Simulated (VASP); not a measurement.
# Si12N16O (a cell with a defect) in VASP: notebook, part 2 of 2

VASP 6.6.1.

## Step 4: Single point, PBE

The input, INCAR:

```
PREC     = Accurate       # precision mode
ENCUT    = 1000           # plane-wave cutoff, eV
EDIFF    = 1E-6           # SCF threshold, eV
ISMEAR   = -1             # smearing method
SIGMA    = 0.01           # smearing width, eV
LREAL    = Auto         
LASPH    = True           # aspherical terms in the spheres
NELM     = 120            # most SCF steps
ALGO     = Normal         # electronic algorithm
ISIF     = 2              # what is computed and relaxed
LWAVE    = False          # write WAVECAR
LCHARG   = False          # write CHGCAR
GGA      = PE             # functional
NBANDS   = 87             # bands
GGA_COMPAT= False
```

The input, KPOINTS:

```
Automatic mesh
0
Gamma
  1 1 1
  0.25 0.25 0.25
```

The input, POSCAR:

```
Si12N16O
1.0
    7.6633883300      0.0000000000      0.0000000000
   -3.8316941700      6.6366889800      0.0000000000
    0.0000000000      0.0000000000      5.8522780000
Si N O
12 16 1
Direct
    0.2363284232      0.8277984454      0.3707149857
    0.4070026463      0.2314464445      0.1218402412
    0.8284625324      0.5926789448      0.1234152969
    0.1805790442      0.4103196741      0.3699407259
    0.5929181487      0.7615682308      0.3702559517
    0.7776836330      0.1832499821      0.1312394098
    0.2374343833      0.8243992342      0.8706806566
    0.4069722441      0.2315327238      0.6219964602
    0.8283531697      0.5928743731      0.6201242667
    0.1829981693      0.4123667892      0.8699948718
    0.6128035544      0.7646413954      0.8702883968
    0.7773658524      0.1833343970      0.6108616000
    0.3364092125      0.6694764996      0.3679332135
    0.6682877193      0.3313789138      0.1254897971
    0.9735545226      0.6725689537      0.3719026735
    0.3065913981      0.9707077503      0.1200227525
    0.6547607221      0.6760302395      0.1278915011
    0.3257805873      0.2934587084      0.3717659355
    0.0368430653      0.3414484123      0.1205045193
    0.7105520967      0.0280218868      0.3708099262
    0.3467616735      0.6724176860      0.8679825057
    0.6682589771      0.3316694365      0.6215245574
    0.9722644686      0.6686712267      0.8718323480
    0.3069710402      0.9708597195      0.6220928902
    0.6551807969      0.6766477415      0.6131269250
    0.3325502029      0.2996329479      0.8717720088
    0.0366423284      0.3410783047      0.6191767593
    0.7155296208      0.0421952103      0.8708267719
   -0.1285152474     -0.0238693416     -0.1288094479
```

Potentials or basis: VASP PAW PBE potentials, release 64 (Si, N_h, O_h).

Started as:

```
> cat potpaw_PBE.64/Si/POTCAR potpaw_PBE.64/N_h/POTCAR potpaw_PBE.64/O_h/POTCAR > POTCAR
> mpirun -np 1 vasp_std > vasp.out
```

OUTCAR:

```text
PREC = Accurate
   ENCUT = 1000
   EDIFF = 1E-6
   ISMEAR = -1
   LREAL = Auto
   LASPH = True
   NELM = 120
   ISIF = 2
   GGA = PE

 ion  position               nearest neighbor table
   1  0.236  0.828  0.371-  13 1.73  16 1.75  24 1.75  15 1.75   7 2.93   7 2.93   4 3.01   5 3.02
                             2 3.06   8 3.07   3 3.08   9 3.09
   2  0.407  0.231  0.122-  26 1.74  16 1.75  18 1.75  14 1.75   8 2.93   8 2.93   3 3.03   6 3.04
                             1 3.06   4 3.06  10 3.07   7 3.09
   3  0.828  0.593  0.123-  17 1.74  15 1.75  14 1.75  23 1.75   9 2.91   9 2.95   6 2.96  11 2.97
                             2 3.03   5 3.06   1 3.08   7 3.10
   4  0.181  0.410  0.370-  13 1.73  18 1.74  27 1.74  19 1.74  10 2.93  10 2.93   5 2.95   1 3.01
                             6 3.02  12 3.03   2 3.06   8 3.07
   5  0.593  0.762  0.370-  13 1.72  17 1.73  25 1.73  20 1.77  11 2.93  11 2.93   4 2.95   1 3.02
                             3 3.06   9 3.07   6 3.14  12 3.14
   6  0.778  0.183  0.131-  14 1.72  19 1.74  20 1.74  28 1.79  12 2.81   3 2.96   4 3.02   2 3.04
                            12 3.05  10 3.10   5 3.14
   7  0.237  0.824  0.871-  21 1.74  24 1.75  16 1.75  23 1.77   1 2.93   1 2.93  10 2.97   8 3.08
                             2 3.09   9 3.09   3 3.10  11 3.13
   8  0.407  0.232  0.622-  26 1.74  24 1.75  18 1.75  22 1.75   2 2.93   2 2.93   9 3.03  12 3.04
                            10 3.06   1 3.07   4 3.07   7 3.08
   9  0.828  0.593  0.620-  25 1.74  15 1.74  22 1.75  23 1.76   3 2.91   3 2.95  11 2.96  12 2.96
[... 7 lines left out ...]
  13  0.336  0.669  0.368-   5 1.72   1 1.73   4 1.73
  14  0.668  0.331  0.125-   6 1.72   3 1.75   2 1.75
  15  0.974  0.673  0.372-   9 1.74   3 1.75   1 1.75
  16  0.307  0.971  0.120-   2 1.75   1 1.75   7 1.75
  17  0.655  0.676  0.128-   5 1.73   3 1.74  11 1.75
  18  0.326  0.293  0.372-   4 1.74   2 1.75   8 1.75
  19  0.037  0.341  0.121-   6 1.74   4 1.74  10 1.76
  20  0.711  0.028  0.371-   6 1.74  12 1.74   5 1.77
  21  0.347  0.672  0.868-   7 1.74  10 1.75  11 1.79
  22  0.668  0.332  0.622-  12 1.72   9 1.75   8 1.75
  23  0.972  0.669  0.872-   3 1.75   9 1.76   7 1.77
  24  0.307  0.971  0.622-   8 1.75   7 1.75   1 1.75
  25  0.655  0.677  0.613-   5 1.73   9 1.74  11 1.74
  26  0.333  0.300  0.872-   8 1.74   2 1.74  10 1.75
  27  0.037  0.341  0.619-  12 1.73   4 1.74  10 1.76
  28  0.716  0.042  0.871-  29 1.51  12 1.79   6 1.79  11 1.86
  29  0.871  0.976  0.871-  28 1.51  11 1.83

  LATTYP: Found a hexagonal cell.
 ALAT       =     7.6633883300
 C/A-ratio  =     0.7636671597

  Lattice vectors:

 A1 = (   7.6633883300,   0.0000000000,   0.0000000000)
 A2 = (  -3.8316941700,   6.6366889800,   0.0000000000)
 A3 = (   0.0000000000,   0.0000000000,   5.8522780000)

Analysis of symmetry for initial positions (statically):
=====================================================================
 Subroutine PRICEL returns:
 Original cell was already a primitive cell.

 Routine SETGRP: Setting up the symmetry group for a
 hexagonal supercell.

 Subroutine GETGRP returns: Found  1 space group operations
 (whereof  1 operations were pure point group operations)
 out of a pool of 24 trial point group operations.

The static configuration has the point symmetry C_1 .

Analysis of symmetry for dynamics (positions and initial velocities):
=====================================================================
 Subroutine PRICEL returns:
 Original cell was already a primitive cell.

 Routine SETGRP: Setting up the symmetry group for a
 hexagonal supercell.

 Subroutine GETGRP returns: Found  1 space group operations
 (whereof  1 operations were pure point group operations)
[... 120 lines left out ...]
   number of dos      NEDOS =    301   number of ions     NIONS =     29
   total plane-waves  NPLWV = 384000
   dimension x,y,z NGX =    80 NGY =   80 NGZ =   60
   dimension x,y,z NGXF=   160 NGYF=  160 NGZF=  120
   ions per type =              12  16   1
   NGX,Y,Z   is equivalent  to a cutoff of  17.35, 17.35, 17.04 a.u.
   NGXF,Y,Z  is equivalent  to a cutoff of  34.71, 34.71, 34.09 a.u.
 SYSTEM =  unknown system
   PREC   = accura    normal or accurate (medium, high low for compatibility)
   ISTART =      0    job   : 0-new  1-cont  2-samecut
   ICHARG =      2    charge: 1-file 2-atom 10-const
   ISPIN  =      1    spin polarized calculation?
   LNONCOLLINEAR =      F non collinear calculations
   LSORBIT =      F    spin-orbit coupling
   LASPH  =      T    aspherical Exc in radial PAW
   ENCUT  = 1000.0 eV  73.50 Ry    8.57 a.u.  19.76 19.76 15.09*2*pi/ulx,y,z
   NELM   =    120;   NELMIN=  2; NELMDL= -5     # of ELM steps
   EDIFF  = 0.1E-05   stopping-criterion for ELM
   LREAL  =      T    real-space projection
   EDIFFG = 0.1E-04   stopping-criterion for IOM
   NSW    =      0    number of steps for IOM
   IBRION =     -1    ionic relax: 0-MD 1-quasi-New 2-CG
   NFREE  =      0    steps in history (QN), initial steepest desc. (CG)
   ISIF   =      2    stress and relaxation
   ISYM   =      2    0-nonsym 1-usesym 2-fastsym
   POTIM  = 0.5000    time-step for ionic-motion
   TEBEG  =    0.0;   TEEND  =   0.0 temperature during run
   PSTRESS=    0.0 pullay stress
   NELECT =     134.0000    total number of electrons
   NUPDOWN=      -1.0000    fix difference up-down
   EMIN   =  10.00;   EMAX   =-10.00  energy-range for DOS
   EFERMI =   0.00;   METHOD = LEGACY
   ISMEAR =    -1;   SIGMA  =   0.01  broadening in eV -4-tet -1-fermi 0-gaus
   EFERMI_NEDOS =   21; number of points for ismear=-14 and -15
   IALGO  =     38    algorithm
   IMIX   =      4    mixing-type and parameters
     AMIX     =   0.40;   BMIX     =  1.00
     AMIX_MAG =   1.60;   BMIX_MAG =  1.00
  volume/ion in A,a.u.               =      10.26        69.26
  Fermi-wavevector in a.u.,A,eV,Ry     =   1.254712  2.371062 21.419678  1.574302
  Thomas-Fermi vector in A             =   2.388504
   LORBIT       =      0    0 simple, 1 ext, 2 COOP (PROOUT), +10 PAW based schemes
   GGA     = PE    functional components
   LHFCALC =     F    Hartree Fock is set to
   AEXX    =    0.0000 exact exchange contribution
   IVDW    =     0    specifies the selected vdW correction
   LEPSILON=     F    determine dielectric tensor
   LRPA    =     F    only Hartree local field effects (RPA)
 non-spin polarized calculation
  energy-cutoff  :     1000.00
  volume of cell :      297.64
 maximum number of plane-waves:     21380
   NGX = 39   NGY = 39   NGZ = 31

 number of electron     134.0000000 magnetization

 Free energy of the ion-electron system (eV)
  ---------------------------------------------------
  ext. energy  EPLUGINS =         0.00000000
  ---------------------------------------------------
  free energy    TOTEN  =      -232.72277652 eV

  energy without entropy =     -232.72277652  energy(sigma->0) =     -232.72277652

 E-fermi :   7.1221     XC(G=0): -10.9182

 val. band max:        6.8175614206   @ k =   0.2500   0.2500   0.2500
 cond. band min:      11.1108427919   @ k =   0.5000  -0.2500   0.2500
 fundamental gap:      4.2932813713
 Fermi energy:         7.1221076609

 k-point     1 :       0.2500    0.2500    0.2500
  band No.  band energies     occupation
      1     -13.8519      2.00000
      2     -10.3542      2.00000
      3      -9.9189      2.00000
      4      -9.6566      2.00000
      5      -9.1401      2.00000
      6      -8.8462      2.00000
[... 481 lines left out ...]
     78      13.2680      0.00000
     79      13.4365      0.00000
 [bands above 79 left out]

------------------------ aborting loop because EDIFF is reached ----------------------------------------

  FORCE on cell =-STRESS in cart. coord.  units (eV):
  Direction    XX          YY          ZZ          XY          YZ          ZX
  --------------------------------------------------------------------------------------
  -------------------------------------------------------------------------------------
  Total        0.6804624      6.9161487      3.8525184     -3.2259313     -0.0825197     -0.2158367
  in kB        3.6628357     37.2286815     20.7375792    -17.3647465     -0.4441921     -1.1618193
  external PRESSURE =      20.5430321 kB  Pullay stress =       0.0000000 kB

 VOLUME and BASIS-vectors are now :
 -----------------------------------------------------------------------------
  energy-cutoff  :     1000.00
  volume of cell :      297.64
      direct lattice vectors                 reciprocal lattice vectors
     7.663388330  0.000000000  0.000000000     0.130490582  0.075338772  0.000000000
    -3.831694170  6.636688980  0.000000000     0.000000000  0.150677545  0.000000000
     0.000000000  0.000000000  5.852278000     0.000000000  0.000000000  0.170873632

 POSITION                                       TOTAL-FORCE (eV/Angst)
 -----------------------------------------------------------------------------------
     -1.36079      5.49384      2.16953        -0.085112     -0.098654      0.035717
      2.23219      1.53604      0.71304        -0.022515      0.089224     -0.009083
      4.07787      3.93343      0.72226         0.028037     -0.022442      0.001987
     -0.18837      2.72316      2.16500        -0.015897      0.029080      0.017045
      1.62567      5.05429      2.16684         0.038446     -0.098042      0.019022
      5.25753      1.21617      0.76805         0.071494      0.084587     -0.022534
[... 21 lines left out ...]
      5.32170      0.28004      5.09632        -0.050599      0.060039      0.020179
      2.93829      6.47828      5.09845         0.066570     -0.006283     -0.001869
 -----------------------------------------------------------------------------------
    total drift:                               -0.004869     -0.006613     -0.002636

  FREE ENERGIE OF THE ION-ELECTRON SYSTEM (eV)
  ---------------------------------------------------
  free  energy   TOTEN  =      -232.7227765169 eV

  energy  without entropy=     -232.7227765169  energy(sigma->0) =     -232.72277652
```

Run time: 15 min. Hardware: 1 thread of Intel Xeon Platinum 8488C (Sapphire Rapids), shared host; peak memory 0.88 GiB.

What came out:

```
Free energy            : -232.7228 eV
Pressure               : 2.1 GPa
Largest force          : 0.139 eV/Å
Band gap on the k mesh : 4.29 eV
```

Forces on the atoms (eV/Å):
```
Si  -0.085 -0.099  0.036
Si  -0.023  0.089 -0.009
Si   0.028 -0.022  0.002
Si  -0.016  0.029  0.017
Si   0.038 -0.098  0.019
Si   0.071  0.085 -0.023
Si  -0.081 -0.094  0.033
Si  -0.024  0.081 -0.029
Si   0.060 -0.031  0.007
Si  -0.039  0.038 -0.010
Si   0.005 -0.073  0.031
Si   0.097  0.074 -0.042
N   -0.019 -0.017  0.084
N    0.020  0.029 -0.047
N    0.090  0.081 -0.038
N    0.035 -0.082 -0.039
N   -0.052  0.051  0.013
N    0.034  0.003 -0.027
N   -0.086 -0.107  0.016
N   -0.038  0.080  0.024
N   -0.037  0.005  0.083
N    0.024 -0.002 -0.069
N    0.070  0.099 -0.041
N    0.024 -0.101 -0.035
N   -0.059  0.027 -0.035
N    0.019 -0.022 -0.020
N   -0.071 -0.076  0.081
N   -0.051  0.060  0.020
O    0.067 -0.006 -0.002
```

Stress tensor (GPa, compression positive):
```
 0.37 -1.74 -0.12
-1.74  3.72 -0.04
-0.12 -0.04  2.07
```

## Step 5: The runs side by side

| potentials or basis | cell | cutoff (eV) | gap on the mesh (eV) | pressure (GPa) | largest force (eV/Å) |
| --- | --- | --- | --- | --- | --- |
| VASP PAW PBE potentials, release 64 (Si, N, O) | as given, atomic positions A | 520 | 4.28 | 1.9 | 0.22 |
| VASP PAW PBE potentials, release 64 (Si, N, O) | as given, atomic positions B | 520 | 4.27 | 2.0 | 0.21 |
| VASP PAW PBE potentials, release 64 (Si, N_h, O_h) | as given, atomic positions B | 1000 | 4.29 | 2.1 | 0.14 |

Alike in all rows: task single point; level PBE; no spin polarisation; k mesh 1 × 1 × 1, shifted; smearing fermi-dirac 0.01 eV.

Total energies depend on the potentials used, so only differences within one code and one set of settings carry meaning.
